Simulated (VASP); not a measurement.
# Hf2N (F-43m) in VASP: a series of runs

The runs below take Hf2N through single point, with PBE-based screened hybrid with 40 % exact exchange, PBE-based screened hybrid with 50 % exact exchange.

All numbers are computed with VASP 6.6.1; they aren't measurements. Logs are shortened: lines on timing, memory, paths and dates and some standing lists are left out, and cuts for length are marked.

### 1 The cell of the first run

Symmetry: F-43m, No. 216, cubic system. The conventional cell has a = 6.173 Å, b = 6.173 Å, c = 6.173 Å, α = 90.00°, β = 90.00°, γ = 90.00°. Within 3.5 Å of Hf (site symmetry -43m) lie 4 Hf at 2.67 Å and 6 N at 3.09 Å. Within 3.5 Å of Hf (site symmetry -43m) lie 4 Hf at 2.67 Å and 4 N at 2.67 Å. N (site symmetry -43m) has 10 Hf at 2.67 to 3.09 Å within 3.5 Å.

### 2 Single point, PBE-based screened hybrid with 40 % exact exchange

POSCAR reads:

```
Hf2N
1.0
    0.0000000000      3.0865200000      3.0865200000
    3.0865200000      0.0000000000      3.0865200000
    3.0865200000      3.0865200000      0.0000000000
Hf N
2 1
Direct
    0.2500000000      0.2500000000      0.2500000000
    0.0000000000      0.0000000000      0.0000000000
    0.7500000000      0.7500000000      0.7500000000
```

INCAR.step1 reads:

```
SYSTEM = Hf2N
PREC     = Accurate       ! precision mode
ENCUT    = 520            ! plane-wave cutoff, eV
EDIFF    = 1E-5           ! SCF threshold, eV
ISMEAR   = -1             ! smearing method
SIGMA    = 0.05           ! smearing width, eV
LREAL    = .False.        ! projectors in reciprocal space
LASPH    = .True.         ! aspherical terms in the spheres
NELM     = 80             ! most SCF steps
ALGO     = Normal         ! electronic algorithm
ISIF     = 2              ! what is computed and relaxed
LWAVE    = .True.         ! write WAVECAR
LCHARG   = .False.        ! write CHGCAR
GGA      = PE             ! functional
NBANDS   = 20             ! bands
```

INCAR.step2 reads:

```
SYSTEM = Hf2N
PREC     = Accurate       ! precision mode
ENCUT    = 520            ! plane-wave cutoff, eV
EDIFF    = 1E-7           ! SCF threshold, eV
ISMEAR   = -1             ! smearing method
SIGMA    = 0.05           ! smearing width, eV
LREAL    = .False.        ! projectors in reciprocal space
LASPH    = .True.         ! aspherical terms in the spheres
NELM     = 80             ! most SCF steps
ALGO     = Normal         ! electronic algorithm
ISIF     = 2              ! what is computed and relaxed
LWAVE    = .False.        ! write WAVECAR
LCHARG   = .False.        ! write CHGCAR
GGA      = PE             ! functional
LHFCALC  = .True.         ! exact exchange
AEXX     = 0.4            ! exact-exchange fraction
HFSCREEN = 0.2            ! screening, 1/A
PRECFOCK = Normal       
ISTART   = 1            
NBANDS   = 20             ! bands
```

KPOINTS reads:

```
regular mesh
0
Gamma
  4 4 4
  0 0 0
```

Potentials or basis: VASP PAW PBE potentials, release 64 (Hf_pv, N).

The run is started by

```sh
$ cat potpaw_PBE.64/Hf_pv/POTCAR potpaw_PBE.64/N/POTCAR > POTCAR
$ cp INCAR.step1 INCAR
$ mpirun -np 1 vasp_std > vasp.out
$ cp INCAR.step2 INCAR
$ mpirun -np 1 vasp_std > vasp.out
```

OUTCAR:

```text
SYSTEM = Hf2N
   PREC = Accurate
   ENCUT = 520
   EDIFF = 1E-7
   ISMEAR = -1
   LREAL = .False.
   LASPH = .True.
   NELM = 80
   ISIF = 2
   GGA = PE
   LHFCALC = .True.
   AEXX = 0.4
   HFSCREEN = 0.2
   PRECFOCK = Normal
   ISTART = 1

 ion  position               nearest neighbor table
   1  0.250  0.250  0.250-   2 2.67   2 2.67   2 2.67   2 2.67
   2  0.000  0.000  0.000-   3 2.67   3 2.67   3 2.67   1 2.67   3 2.67   1 2.67   1 2.67   1 2.67

   3  0.750  0.750  0.750-   2 2.67   2 2.67   2 2.67   2 2.67

  LATTYP: Found a face centered cubic cell.
 ALAT       =     6.1730400000

  Lattice vectors:

 A1 = (   0.0000000000,   3.0865200000,   3.0865200000)
 A2 = (   3.0865200000,   0.0000000000,   3.0865200000)
 A3 = (   3.0865200000,   3.0865200000,   0.0000000000)

Analysis of symmetry for initial positions (statically):
=====================================================================
 Subroutine PRICEL returns:
 Original cell was already a primitive cell.

 Routine SETGRP: Setting up the symmetry group for a
 face centered cubic supercell.

 Subroutine GETGRP returns: Found 24 space group operations
 (whereof 24 operations were pure point group operations)
 out of a pool of 48 trial point group operations.

The static configuration has the point symmetry T_d .

Analysis of symmetry for dynamics (positions and initial velocities):
=====================================================================
 Subroutine PRICEL returns:
 Original cell was already a primitive cell.

 Routine SETGRP: Setting up the symmetry group for a
 face centered cubic supercell.

 Subroutine GETGRP returns: Found 24 space group operations
 (whereof 24 operations were pure point group operations)
 out of a pool of 48 trial point group operations.

The dynamic configuration has the point symmetry T_d .

 Subroutine INISYM returns: Found 24 space group operations
 (whereof 24 operations are pure point group operations),
 and found     1 'primitive' translations

----------------------------------------------------------------------------------------

                                     Primitive cell

  volume of cell :      58.8081

  direct lattice vectors                    reciprocal lattice vectors
     0.000000000  3.086520000  3.086520000    -0.161994738  0.161994738  0.161994738
     3.086520000  0.000000000  3.086520000     0.161994738 -0.161994738  0.161994738
[... 75 lines left out ...]
   NFREE  =      0    steps in history (QN), initial steepest desc. (CG)
   ISIF   =      2    stress and relaxation
   ISYM   =      3    0-nonsym 1-usesym 2-fastsym
   POTIM  = 0.5000    time-step for ionic-motion
   TEBEG  =    0.0;   TEEND  =   0.0 temperature during run
   PSTRESS=    0.0 pullay stress
   NELECT =      25.0000    total number of electrons
   NUPDOWN=      -1.0000    fix difference up-down
   EMIN   =  10.00;   EMAX   =-10.00  energy-range for DOS
   EFERMI =   0.00;   METHOD = LEGACY
   ISMEAR =    -1;   SIGMA  =   0.05  broadening in eV -4-tet -1-fermi 0-gaus
   EFERMI_NEDOS =   21; number of points for ismear=-14 and -15
   IALGO  =     38    algorithm
   IMIX   =      1    mixing-type and parameters
     AMIX     =   0.40;   BMIX     =  1.00
     AMIX_MAG =   1.60;   BMIX_MAG =  1.00
  volume/ion in A,a.u.               =      19.60       132.29
  Fermi-wavevector in a.u.,A,eV,Ry     =   1.230956  2.326169 20.616253  1.515252
  Thomas-Fermi vector in A             =   2.365784
   LORBIT       =      0    0 simple, 1 ext, 2 COOP (PROOUT), +10 PAW based schemes
   GGA     = PE    functional components
   LHFCALC =     T    Hartree Fock is set to
   PRECFOCK=normal    Normal, Fast or Accurate (Low or Medium for compatibility)
   ENCUT4O =  -1.0   cutoff for four orbital integrals eV
   NKREDX  =     1    reduce k-point grid by
   NKREDY  =     1    reduce k-point grid by
   NKREDZ  =     1    reduce k-point grid by
   AEXX    =    0.4000 exact exchange contribution
   HFSCREEN=    0.2000 screening length (either q_TF or 0.3 A-1)
   HFSCREENC=   0.2000 screening length for correlation (either q_TF or 0.3 A-1)
   ENCUTFOCK=  -1.0 apply spherical cutoff to Coloumb kernel
   IVDW    =     0    specifies the selected vdW correction
   LEPSILON=     F    determine dielectric tensor
   LRPA    =     F    only Hartree local field effects (RPA)
 non-spin polarized calculation
  energy-cutoff  :      520.00
  volume of cell :       58.81
 maximum number of plane-waves:      1604
  NGX = 28; NGY = 28; NGZ = 28

 number of electron      25.0000002 magnetization

 Free energy of the ion-electron system (eV)
  ---------------------------------------------------
  ext. energy  EPLUGINS =         0.00000000
  ---------------------------------------------------
  free energy    TOTEN  =       -27.49213785 eV

  energy without entropy =      -27.47113667  energy(sigma->0) =      -27.48163726

 E-fermi :   3.8455     XC(G=0):  -7.6853

 val. band max:        3.7921054134   @ k =  -0.2500   0.5000   0.2500
 cond. band min:       3.9842764724   @ k =   0.2500   0.2500   0.0000
 fundamental gap:      0.1921710590
 Fermi energy:         3.8454944640

 k-point     1 :       0.0000    0.0000    0.0000
  band No.  band energies     occupation
      1     -31.4175      2.00000
      2     -31.4175      2.00000
      3     -31.4175      2.00000
      4     -30.3562      2.00000
      5     -30.3562      2.00000
      6     -30.3562      2.00000
[... 173 lines left out ...]
     19       9.4775      0.00000
     20      10.4521      0.00000

------------------------ aborting loop because EDIFF is reached ----------------------------------------

  FORCE on cell =-STRESS in cart. coord.  units (eV):
  Direction    XX          YY          ZZ          XY          YZ          ZX
  --------------------------------------------------------------------------------------
  -------------------------------------------------------------------------------------
  Total       -1.3270598     -1.3270598     -1.3270598     -0.0000000      0.0000000     -0.0000000
  in kB      -36.1546201    -36.1546201    -36.1546201     -0.0000000      0.0000000     -0.0000000
  external PRESSURE =     -36.1546201 kB  Pullay stress =       0.0000000 kB

 VOLUME and BASIS-vectors are now :
 -----------------------------------------------------------------------------
  energy-cutoff  :      520.00
  volume of cell :       58.81
      direct lattice vectors                 reciprocal lattice vectors
     0.000000000  3.086520000  3.086520000    -0.161994738  0.161994738  0.161994738
     3.086520000  0.000000000  3.086520000     0.161994738 -0.161994738  0.161994738
     3.086520000  3.086520000  0.000000000     0.161994738  0.161994738 -0.161994738

 POSITION                                       TOTAL-FORCE (eV/Angst)
 -----------------------------------------------------------------------------------
      1.54326      1.54326      1.54326        -0.000000     -0.000000     -0.000000
      0.00000      0.00000      0.00000         0.000000      0.000000      0.000000
      4.62978      4.62978      4.62978         0.000000     -0.000000      0.000000
 -----------------------------------------------------------------------------------
    total drift:                               -0.000003     -0.000002     -0.000002

  FREE ENERGIE OF THE ION-ELECTRON SYSTEM (eV)
  ---------------------------------------------------
  free  energy   TOTEN  =       -27.4921378485 eV

  energy  without entropy=      -27.4711366650  energy(sigma->0) =      -27.48163726
```

OSZICAR.step1:

```text
N       E                     dE             d eps       ncg     rms          rms(c)
DAV:   1     0.907905512434E+02    0.90791E+02   -0.13132E+04   320   0.114E+03
DAV:   2    -0.186239890291E+02   -0.10941E+03   -0.10635E+03   404   0.283E+02
DAV:   3    -0.239671292646E+02   -0.53431E+01   -0.52463E+01   428   0.437E+01
DAV:   4    -0.240359768484E+02   -0.68848E-01   -0.68582E-01   380   0.565E+00
DAV:   5    -0.240372746413E+02   -0.12978E-02   -0.12965E-02   396   0.599E-01    0.320E+01
DAV:   6    -0.238863182224E+02    0.15096E+00   -0.33303E+01   380   0.190E+01    0.314E+01
DAV:   7    -0.220179066686E+02    0.18684E+01   -0.87603E+00   404   0.883E+00    0.206E+01
DAV:   8    -0.220099050028E+02    0.80017E-02   -0.13249E+00   340   0.591E+00    0.442E+00
DAV:   9    -0.219653513942E+02    0.44554E-01   -0.10670E-01   348   0.173E+00    0.806E-01
DAV:  10    -0.219610534056E+02    0.42980E-02   -0.25068E-02   360   0.885E-01    0.766E-01
DAV:  11    -0.219607928145E+02    0.26059E-03   -0.14419E-03   368   0.292E-01    0.211E-01
DAV:  12    -0.219607650280E+02    0.27787E-04   -0.21049E-04   368   0.943E-02    0.634E-02
DAV:  13    -0.219607587198E+02    0.63082E-05   -0.45674E-05   356   0.542E-02
   1 F= -.21960759E+02 E0= -.21942265E+02  d E =-.369866E-01
```

Run time: 51 min. Hardware: 1 thread of Intel Xeon Platinum 8259CL at 2.50GHz (Skylake/Cascade Lake), shared host; peak memory 0.3 GiB.

Results:

| Property | Result |
| --- | --- |
| Free energy | -27.4921 eV |
| Pressure | -3.6 GPa |
| Band gap on the k mesh | zero (an odd number of electrons rules out a gap without spin polarisation) |

Levels at points of the mesh, in eV from the Fermi level:
| k point | band 10 | band 11 | band 12 | band 13 | band 14 | band 15 |
| --- | --- | --- | --- | --- | --- | --- |
| (0.00, 0.00, 0.00) | -4.05 | -3.92 | -0.85 | -0.85 | 0.70 | 0.70 |
| (0.50, 0.00, 0.00) | -4.55 | -0.52 | -0.31 | -0.31 | 1.47 | 1.97 |
| (0.50, 0.50, 0.00) | -3.65 | -2.40 | -1.80 | 0.43 | 0.43 | 1.37 |

Caveat: the k points lie up to 0.44 Å⁻¹ apart, too coarse for converged energies and pressures of a metal; the PAW data sets were made with another functional, which shifts forces and pressure a little; spin-orbit coupling is left out, which moves the levels of the heavy elements.

### 3 Single point, PBE-based screened hybrid with 50 % exact exchange

POSCAR is that of step 2.

INCAR.step1 reads:

```
SYSTEM = Hf2N
ALGO = Normal ; EDIFF = 1E-5
ENCUT = 520 ; GGA = PE
ISIF = 2 ; ISMEAR = -1
LASPH = .True. ; LREAL = .False.
LWAVE = .True. ; NBANDS = 20
NELM = 100 ; PREC = Accurate
SIGMA = 0.05
```

INCAR.step2 reads:

```
SYSTEM = Hf2N
AEXX = 0.5 ; ALGO = Normal
EDIFF = 1E-6 ; ENCUT = 520
GGA = PE ; HFSCREEN = 0.2
ISIF = 2 ; ISMEAR = -1
ISTART = 1 ; LASPH = .True.
LCHARG = .True. ; LELF = .True.
LHFCALC = .True. ; LREAL = .False.
LVHAR = .True. ; LWAVE = .False.
NBANDS = 20 ; NELM = 100
PREC = Accurate ; PRECFOCK = Normal
SIGMA = 0.05
```

KPOINTS reads:

```
k-points
0
Gamma
  4 4 4
  0 0 0
```

Potentials or basis: VASP PAW PBE potentials, release 64 (Hf_pv, N).

The run is started by

```sh
$ cat potpaw_PBE.64/Hf_pv/POTCAR potpaw_PBE.64/N/POTCAR > POTCAR
$ cp INCAR.step1 INCAR
$ mpirun -np 1 vasp_std > vasp.out
$ cp INCAR.step2 INCAR
$ mpirun -np 1 vasp_std > vasp.out
```

OUTCAR:

```text
SYSTEM = Hf2N
   AEXX = 0.5
   EDIFF = 1E-6
   ENCUT = 520
   GGA = PE
   HFSCREEN = 0.2
   ISIF = 2
   ISMEAR = -1
   ISTART = 1
   LASPH = .True.
   LHFCALC = .True.
   LREAL = .False.
   NELM = 100
   PREC = Accurate
   PRECFOCK = Normal

 ion  position               nearest neighbor table
   1  0.250  0.250  0.250-   2 2.67   2 2.67   2 2.67   2 2.67
   2  0.000  0.000  0.000-   3 2.67   3 2.67   3 2.67   1 2.67   3 2.67   1 2.67   1 2.67   1 2.67

   3  0.750  0.750  0.750-   2 2.67   2 2.67   2 2.67   2 2.67

  LATTYP: Found a face centered cubic cell.
 ALAT       =     6.1730400000

  Lattice vectors:

 A1 = (   0.0000000000,   3.0865200000,   3.0865200000)
 A2 = (   3.0865200000,   0.0000000000,   3.0865200000)
 A3 = (   3.0865200000,   3.0865200000,   0.0000000000)

Analysis of symmetry for initial positions (statically):
[... 159 lines left out ...]
  ext. energy  EPLUGINS =         0.00000000
  ---------------------------------------------------
  free energy    TOTEN  =       -28.94641405 eV

  energy without entropy =      -28.92702458  energy(sigma->0) =      -28.93671932

 E-fermi :   3.8722     XC(G=0):  -6.9423

 val. band max:        3.8179209112   @ k =  -0.2500   0.5000   0.2500
 cond. band min:       4.0165376331   @ k =   0.5000   0.2500   0.0000
 fundamental gap:      0.1986167218
 Fermi energy:         3.8721507797

 k-point     1 :       0.0000    0.0000    0.0000
  band No.  band energies     occupation
      1     -32.4073      2.00000
      2     -32.4073      2.00000
      3     -32.4073      2.00000
      4     -31.3278      2.00000
      5     -31.3278      2.00000
      6     -31.3278      2.00000
[... 173 lines left out ...]
     19       9.6410      0.00000
     20      10.7007      0.00000

------------------------ aborting loop because EDIFF is reached ----------------------------------------

  FORCE on cell =-STRESS in cart. coord.  units (eV):
  Direction    XX          YY          ZZ          XY          YZ          ZX
  --------------------------------------------------------------------------------------
  -------------------------------------------------------------------------------------
  Total       -1.6835672     -1.6835672     -1.6835672     -0.0000000     -0.0000000     -0.0000000
  in kB      -45.8673622    -45.8673622    -45.8673622     -0.0000000     -0.0000000     -0.0000000
  external PRESSURE =     -45.8673622 kB  Pullay stress =       0.0000000 kB

 VOLUME and BASIS-vectors are now :
 -----------------------------------------------------------------------------
  energy-cutoff  :      520.00
  volume of cell :       58.81
      direct lattice vectors                 reciprocal lattice vectors
     0.000000000  3.086520000  3.086520000    -0.161994738  0.161994738  0.161994738
     3.086520000  0.000000000  3.086520000     0.161994738 -0.161994738  0.161994738
     3.086520000  3.086520000  0.000000000     0.161994738  0.161994738 -0.161994738

 POSITION                                       TOTAL-FORCE (eV/Angst)
 -----------------------------------------------------------------------------------
      1.54326      1.54326      1.54326        -0.000000     -0.000000     -0.000000
      0.00000      0.00000      0.00000         0.000000      0.000000      0.000000
      4.62978      4.62978      4.62978         0.000000      0.000000      0.000000
 -----------------------------------------------------------------------------------
    total drift:                               -0.000006     -0.000002     -0.000003

  FREE ENERGIE OF THE ION-ELECTRON SYSTEM (eV)
  ---------------------------------------------------
  free  energy   TOTEN  =       -28.9464140502 eV

  energy  without entropy=      -28.9270245812  energy(sigma->0) =      -28.93671932
```

OSZICAR.step1:

```text
N       E                     dE             d eps       ncg     rms          rms(c)
DAV:   1     0.907905512434E+02    0.90791E+02   -0.13132E+04   320   0.114E+03
DAV:   2    -0.186239890291E+02   -0.10941E+03   -0.10635E+03   404   0.283E+02
DAV:   3    -0.239671292646E+02   -0.53431E+01   -0.52463E+01   428   0.437E+01
DAV:   4    -0.240359768484E+02   -0.68848E-01   -0.68582E-01   380   0.565E+00
DAV:   5    -0.240372746413E+02   -0.12978E-02   -0.12965E-02   396   0.599E-01    0.320E+01
DAV:   6    -0.238863182224E+02    0.15096E+00   -0.33303E+01   380   0.190E+01    0.314E+01
DAV:   7    -0.220179066686E+02    0.18684E+01   -0.87603E+00   404   0.883E+00    0.206E+01
DAV:   8    -0.220099050028E+02    0.80017E-02   -0.13249E+00   340   0.591E+00    0.442E+00
DAV:   9    -0.219653513942E+02    0.44554E-01   -0.10670E-01   348   0.173E+00    0.806E-01
DAV:  10    -0.219610534056E+02    0.42980E-02   -0.25068E-02   360   0.885E-01    0.766E-01
DAV:  11    -0.219607928145E+02    0.26059E-03   -0.14419E-03   368   0.292E-01    0.211E-01
DAV:  12    -0.219607650280E+02    0.27787E-04   -0.21049E-04   368   0.943E-02    0.634E-02
DAV:  13    -0.219607587198E+02    0.63082E-05   -0.45674E-05   356   0.542E-02
   1 F= -.21960759E+02 E0= -.21942265E+02  d E =-.369866E-01
```

Wall time 46 min (1 thread of Intel Xeon Platinum 8259CL at 2.50GHz (Skylake/Cascade Lake), shared host); peak memory 0.3 GiB.

What came out:

```
Free energy            : -28.9464 eV
Pressure               : -4.6 GPa
Band gap on the k mesh : zero (an odd number of electrons rules out a gap without spin polarisation)
```

Caveat: the k points lie up to 0.44 Å⁻¹ apart, too coarse for converged energies and pressures of a metal; the PAW data sets were made with another functional, which shifts forces and pressure a little; spin-orbit coupling is left out, which moves the levels of the heavy elements.

The gap in the log of VASP goes by the Fermi energy; the results here count the filled bands.